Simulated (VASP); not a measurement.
# Li4Si (R-3m) in VASP: single point with PBE

Aim: the single point of Li4Si with PBE.

Program: VASP 6.6.1. These are calculated values, not measurements. Logs are shortened: lines on timing, memory, paths and dates and some standing lists are left out, and cuts for length are marked.

### Step 1. The cell of the first run

It takes space group R-3m (No. 166, trigonal). The conventional cell has a = 5.129 Å, b = 5.129 Å, c = 15.284 Å, α = 90.00°, β = 90.00°, γ = 120.00°. Li (site symmetry 2/m) has 2 Si at 2.56 Å and 6 Li at 2.56 to 2.95 Å within 3.4 Å. Within 4.0 Å of Li (site symmetry -3m) lie 6 Li at 2.95 Å and 6 Si at 3.91 Å. Within 3.4 Å of Si (site symmetry -3m) lie 6 Li at 2.56 Å.

The cell was generated, and may not be a known phase.

### Step 2. Single point, PBE

INCAR reads:

```
ALGO = Normal
EDIFF = 1E-6
ENCUT = 750
GGA = PE
GGA_COMPAT = F
ISIF = 2
ISMEAR = 0
LASPH = T
LCHARG = F
LREAL = F
LWAVE = F
NBANDS = 16
NELM = 120
PREC = Accurate
SIGMA = 0.2
```

KPOINTS reads:

```
k-points
0
Gamma
  5 5 5
```

POSCAR reads:

```
Li4Si
1.0
    2.5645197981      1.4806261980      5.0946554855
   -2.5645197981      1.4806261980      5.0946554855
    0.0000000000     -2.9612523894      5.0946554874
Li Si
4 1
Direct
    0.5000000000      0.5000000000      0.0000000000
    0.0000000000      0.5000000000      0.5000000000
    0.5000000000      0.0000000000      0.5000000000
    0.5000000000      0.5000000000      0.5000000000
    0.0000000000      0.0000000000      0.0000000000
```

Potentials or basis: VASP PAW PBE potentials, release 64 (Li_sv, Si).

Run with:

```
> cat potpaw_PBE.64/Li_sv/POTCAR potpaw_PBE.64/Si/POTCAR > POTCAR
> mpirun -np 1 vasp_std > vasp.out
```

OUTCAR:

```text
EDIFF = 1E-6
   ENCUT = 750
   GGA = PE
   ISIF = 2
   ISMEAR = 0
   LASPH = T
   LREAL = F
   NELM = 120
   PREC = Accurate

 ion  position               nearest neighbor table
   1  0.500  0.500  0.000-   5 2.56   5 2.56   3 2.56   2 2.56   2 2.56   3 2.56
   2  0.000  0.500  0.500-   3 2.56   3 2.56   1 2.56   5 2.56   1 2.56   5 2.56
   3  0.500  0.000  0.500-   2 2.56   2 2.56   1 2.56   1 2.56   5 2.56   5 2.56
   4  0.500  0.500  0.500-
   5  0.000  0.000  0.000-   1 2.56   1 2.56   2 2.56   2 2.56   3 2.56   3 2.56

  LATTYP: Found a trigonal (rhomboedric) cell.
 ALAT       =     5.8927523492
 COS(alpha) =     0.6212036996

  Lattice vectors:

 A1 = (   2.5645197981,   1.4806261980,   5.0946554855)
 A2 = (  -2.5645197981,   1.4806261980,   5.0946554855)
 A3 = (   0.0000000000,  -2.9612523894,   5.0946554874)

Analysis of symmetry for initial positions (statically):
=====================================================================
 Subroutine PRICEL returns:
 Original cell was already a primitive cell.

 Routine SETGRP: Setting up the symmetry group for a
 trigonal (rhombohedral) supercell.

 Subroutine GETGRP returns: Found 12 space group operations
 (whereof 12 operations were pure point group operations)
 out of a pool of 12 trial point group operations.

The static configuration has the point symmetry D_3d.

Analysis of symmetry for dynamics (positions and initial velocities):
=====================================================================
 Subroutine PRICEL returns:
 Original cell was already a primitive cell.

 Routine SETGRP: Setting up the symmetry group for a
 trigonal (rhombohedral) supercell.

 Subroutine GETGRP returns: Found 12 space group operations
 (whereof 12 operations were pure point group operations)
 out of a pool of 12 trial point group operations.

The dynamic configuration has the point symmetry D_3d.

 Subroutine INISYM returns: Found 12 space group operations
 (whereof 12 operations are pure point group operations),
 and found     1 'primitive' translations

----------------------------------------------------------------------------------------

                                     Primitive cell

  volume of cell :     116.0694

  direct lattice vectors                    reciprocal lattice vectors
     2.564519798  1.480626198  5.094655485     0.194968275  0.112564986  0.065428042
    -2.564519798  1.480626198  5.094655485    -0.194968275  0.112564986  0.065428042
     0.000000000 -2.961252389  5.094655487     0.000000000 -0.225129972  0.065428042

  length of vectors
     5.892752349  5.892752349  5.892752349     0.234444733  0.234444733  0.234444733

  position of ions in fractional coordinates (direct lattice)
     0.500000000  0.500000000  0.000000000
     0.000000000  0.500000000  0.500000000
     0.500000000  0.000000000  0.500000000
     0.500000000  0.500000000  0.500000000
     0.000000000  0.000000000  0.000000000

  ion indices of the primitive-cell ions
   primitive index   ion index
                 1           1
                 2           2
                 3           3
                 4           4
                 5           5

----------------------------------------------------------------------------------------

 KPOINTS: k-points

Automatic generation of k-mesh.
 Grid dimensions read from file:
 generate k-points for:    5    5    5

 Generating k-lattice:

  Cartesian coordinates                     Fractional coordinates (reciprocal lattice)
     0.038993655  0.022512997  0.013085608     0.200000000  0.000000000  0.000000000
    -0.038993655  0.022512997  0.013085608     0.000000000  0.200000000  0.000000000
     0.000000000 -0.045025994  0.013085608     0.000000000  0.000000000  0.200000000

  Length of vectors
     0.046888947  0.046888947  0.046888947

  Shift w.r.t. Gamma in fractional coordinates (k-lattice)
     0.000000000  0.000000000  0.000000000

 Subroutine IBZKPT returns following result:
 ===========================================

 Found     19 irreducible k-points:

 Following reciprocal coordinates:
            Coordinates               Weight
  0.000000  0.000000  0.000000      1.000000
  0.200000  0.000000  0.000000      6.000000
  0.400000  0.000000  0.000000      6.000000
  0.200000  0.200000  0.000000      6.000000
  0.400000  0.200000 -0.000000     12.000000
 -0.400000  0.200000  0.000000     12.000000
[... 11 lines left out ...]
  0.400000  0.400000  0.400000      2.000000
 -0.400000  0.400000  0.400000      6.000000
   k-points           NKPTS =     19   k-points in BZ     NKDIM =     19   number of bands    NBANDS=     16
   number of dos      NEDOS =    301   number of ions     NIONS =      5
   total plane-waves  NPLWV = 157464
   dimension x,y,z NGX =    54 NGY =   54 NGZ =   54
   dimension x,y,z NGXF=   108 NGYF=  108 NGZF=  108
   ions per type =               4   1
   NGX,Y,Z   is equivalent  to a cutoff of  15.23, 15.23, 15.23 a.u.
   NGXF,Y,Z  is equivalent  to a cutoff of  30.47, 30.47, 30.47 a.u.
 SYSTEM =  unknown system
   PREC   = accura    normal or accurate (medium, high low for compatibility)
   ISTART =      0    job   : 0-new  1-cont  2-samecut
   ICHARG =      2    charge: 1-file 2-atom 10-const
   ISPIN  =      1    spin polarized calculation?
   LNONCOLLINEAR =      F non collinear calculations
   LSORBIT =      F    spin-orbit coupling
   LASPH  =      T    aspherical Exc in radial PAW
   ENCUT  =  750.0 eV  55.12 Ry    7.42 a.u.  13.16 13.16 13.16*2*pi/ulx,y,z
   NELM   =    120;   NELMIN=  2; NELMDL= -5     # of ELM steps
   EDIFF  = 0.1E-05   stopping-criterion for ELM
   LREAL  =      F    real-space projection
   EDIFFG = 0.1E-04   stopping-criterion for IOM
   NSW    =      0    number of steps for IOM
   IBRION =     -1    ionic relax: 0-MD 1-quasi-New 2-CG
   NFREE  =      0    steps in history (QN), initial steepest desc. (CG)
   ISIF   =      2    stress and relaxation
   ISYM   =      2    0-nonsym 1-usesym 2-fastsym
   POTIM  = 0.5000    time-step for ionic-motion
   TEBEG  =    0.0;   TEEND  =   0.0 temperature during run
   PSTRESS=    0.0 pullay stress
   NELECT =      16.0000    total number of electrons
   NUPDOWN=      -1.0000    fix difference up-down
   EMIN   =  10.00;   EMAX   =-10.00  energy-range for DOS
   EFERMI =   0.00;   METHOD = LEGACY
   ISMEAR =     0;   SIGMA  =   0.20  broadening in eV -4-tet -1-fermi 0-gaus
   EFERMI_NEDOS =   21; number of points for ismear=-14 and -15
   IALGO  =     38    algorithm
   IMIX   =      4    mixing-type and parameters
     AMIX     =   0.40;   BMIX     =  1.00
     AMIX_MAG =   1.60;   BMIX_MAG =  1.00
  volume/ion in A,a.u.               =      23.21       156.65
  Fermi-wavevector in a.u.,A,eV,Ry     =   0.845686  1.598114  9.730673  0.715184
  Thomas-Fermi vector in A             =   1.960913
   LORBIT       =      0    0 simple, 1 ext, 2 COOP (PROOUT), +10 PAW based schemes
   GGA     = PE    functional components
   LHFCALC =     F    Hartree Fock is set to
   AEXX    =    0.0000 exact exchange contribution
   IVDW    =     0    specifies the selected vdW correction
   LEPSILON=     F    determine dielectric tensor
   LRPA    =     F    only Hartree local field effects (RPA)
 non-spin polarized calculation
 Gauss-broadening in eV      SIGMA  =   0.20
  energy-cutoff  :      750.00
  volume of cell :      116.07
 maximum number of plane-waves:      5440
 NGX is ok and might be reduce to    54

 number of electron      15.9999997 magnetization

 Free energy of the ion-electron system (eV)
  ---------------------------------------------------
  ext. energy  EPLUGINS =         0.00000000
  ---------------------------------------------------
  free energy    TOTEN  =       -11.89073339 eV

  energy without entropy =      -11.85855068  energy(sigma->0) =      -11.87464203

 E-fermi :   0.7969     XC(G=0):  -6.9202

 val. band max:        0.7323469306   @ k =  -0.4000   0.2000   0.0000
 cond. band min:       0.8112143327   @ k =   0.4000   0.4000   0.0000
 fundamental gap:      0.0788674021
 Fermi energy:         0.7968735284

 k-point     1 :       0.0000    0.0000    0.0000
  band No.  band energies     occupation
      1     -46.8763      2.00000
      2     -45.5242      2.00000
      3     -45.4641      2.00000
      4     -45.4641      2.00000
      5      -5.9897      2.00000
      6      -0.2693      2.00000
[... 8 lines left out ...]
     15       5.8472      0.00000
     16       5.8472      0.00000

 k-point     2 :       0.2000    0.0000    0.0000
  band No.  band energies     occupation
      1     -46.8763      2.00000
      2     -45.5192      2.00000
      3     -45.4692      2.00000
      4     -45.4641      2.00000
      5      -5.9286      2.00000
      6      -0.9792      2.00000
[... 8 lines left out ...]
     15       6.0198      0.00000
     16       6.8019      0.00000

 k-point     3 :       0.4000    0.0000    0.0000
  band No.  band energies     occupation
      1     -46.8763      2.00000
      2     -45.5074      2.00000
      3     -45.4809      2.00000
      4     -45.4642      2.00000
      5      -5.8208      2.00000
      6      -1.6162      2.00000
[... 8 lines left out ...]
     15       6.3004      0.00000
     16       6.5022      0.00000

 k-point     4 :       0.2000    0.2000    0.0000
  band No.  band energies     occupation
      1     -46.8763      2.00000
      2     -45.5192      2.00000
      3     -45.4692      2.00000
      4     -45.4641      2.00000
      5      -5.9119      2.00000
      6      -0.9258      2.00000
[... 8 lines left out ...]
     15       6.2639      0.00000
     16       6.7821      0.00000

 k-point     5 :       0.4000    0.2000   -0.0000
  band No.  band energies     occupation
      1     -46.8763      2.00000
      2     -45.5104      2.00000
      3     -45.4780      2.00000
      4     -45.4642      2.00000
      5      -5.8202      2.00000
      6      -1.3571      2.00000
[... 8 lines left out ...]
     15       6.7469      0.00000
     16       7.0931      0.00000

 k-point     6 :      -0.4000    0.2000    0.0000
  band No.  band energies     occupation
      1     -46.8763      2.00000
      2     -45.5003      2.00000
      3     -45.4880      2.00000
      4     -45.4642      2.00000
      5      -5.7782      2.00000
      6      -1.5425      2.00000
[... 8 lines left out ...]
     15       6.9286      0.00000
     16       7.5778      0.00000
[... 172 lines left out ...]
 k-point    16 :      -0.2000    0.4000    0.2000
  band No.  band energies     occupation
      1     -46.8762      2.00000
      2     -45.5003      2.00000
      3     -45.4880      2.00000
      4     -45.4642      2.00000
      5      -5.7609      2.00000
      6      -1.4349      2.00000
[... 8 lines left out ...]
     15       7.2515      0.00000
     16       7.7222      0.00000

 k-point    17 :      -0.4000   -0.4000    0.2000
  band No.  band energies     occupation
      1     -46.8763      2.00000
      2     -45.5075      2.00000
      3     -45.4809      2.00000
      4     -45.4642      2.00000
      5      -5.7564      2.00000
      6      -1.4429      2.00000
[... 8 lines left out ...]
     15       6.5051      0.00000
     16       7.4552      0.00000

 k-point    18 :       0.4000    0.4000    0.4000
  band No.  band energies     occupation
      1     -46.8763      2.00000
      2     -45.5242      2.00000
      3     -45.4641      2.00000
      4     -45.4641      2.00000
      5      -5.8496      2.00000
      6      -1.3942      2.00000
[... 8 lines left out ...]
     15       6.9804      0.00000
     16       7.0718      0.00000

 k-point    19 :      -0.4000    0.4000    0.4000
  band No.  band energies     occupation
      1     -46.8763      2.00000
      2     -45.5192      2.00000
      3     -45.4692      2.00000
      4     -45.4641      2.00000
      5      -5.8035      2.00000
      6      -1.2144      2.00000
[... 8 lines left out ...]
     15       6.5701      0.00000
     16       7.9459      0.00000

------------------------ aborting loop because EDIFF is reached ----------------------------------------

  FORCE on cell =-STRESS in cart. coord.  units (eV):
  Direction    XX          YY          ZZ          XY          YZ          ZX
  --------------------------------------------------------------------------------------
  -------------------------------------------------------------------------------------
  Total       -0.0871486     -0.0871486     -0.0432489      0.0000000      0.0000000      0.0000000
  in kB       -1.2029660     -1.2029660     -0.5969912      0.0000000      0.0000000      0.0000000
  external PRESSURE =      -1.0009744 kB  Pullay stress =       0.0000000 kB

 VOLUME and BASIS-vectors are now :
 -----------------------------------------------------------------------------
  energy-cutoff  :      750.00
  volume of cell :      116.07
      direct lattice vectors                 reciprocal lattice vectors
     2.564519798  1.480626198  5.094655485     0.194968275  0.112564986  0.065428042
    -2.564519798  1.480626198  5.094655485    -0.194968275  0.112564986  0.065428042
     0.000000000 -2.961252389  5.094655487     0.000000000 -0.225129972  0.065428042

 POSITION                                       TOTAL-FORCE (eV/Angst)
 -----------------------------------------------------------------------------------
      0.00000      1.48063      5.09466        -0.000000      0.000000      0.000000
     -1.28226     -0.74031      5.09466        -0.000000     -0.000000      0.000000
      1.28226     -0.74031      5.09466         0.000000      0.000000     -0.000000
      0.00000      0.00000      7.64198        -0.000000     -0.000000      0.000000
      0.00000      0.00000      0.00000        -0.000000      0.000000     -0.000000
 -----------------------------------------------------------------------------------
    total drift:                                0.000000     -0.000000      0.000000

  FREE ENERGIE OF THE ION-ELECTRON SYSTEM (eV)
  ---------------------------------------------------
  free  energy   TOTEN  =       -11.8907333874 eV

  energy  without entropy=      -11.8585506804  energy(sigma->0) =      -11.87464203
```

Run time: 93 s. Hardware: 1 thread of Intel Xeon 8481C, shared host; peak memory 0.39 GiB.

What came out:

```yaml
Free_energy: -11.8907 eV
Pressure: -0.1 GPa
Band_gap_on_the_k_mesh: 0.08 eV (least direct gap 0.44 eV)
```

Levels at points of the mesh, in eV from the valence-band top:
| k point | band 6 | band 7 | band 8 | band 9 | band 10 | band 11 |
| --- | --- | --- | --- | --- | --- | --- |
| (0.00, 0.00, 0.00) | -1.00 | -1.00 | -0.78 | 0.18 | 1.19 | 3.86 |

A k mesh can miss the band edges.
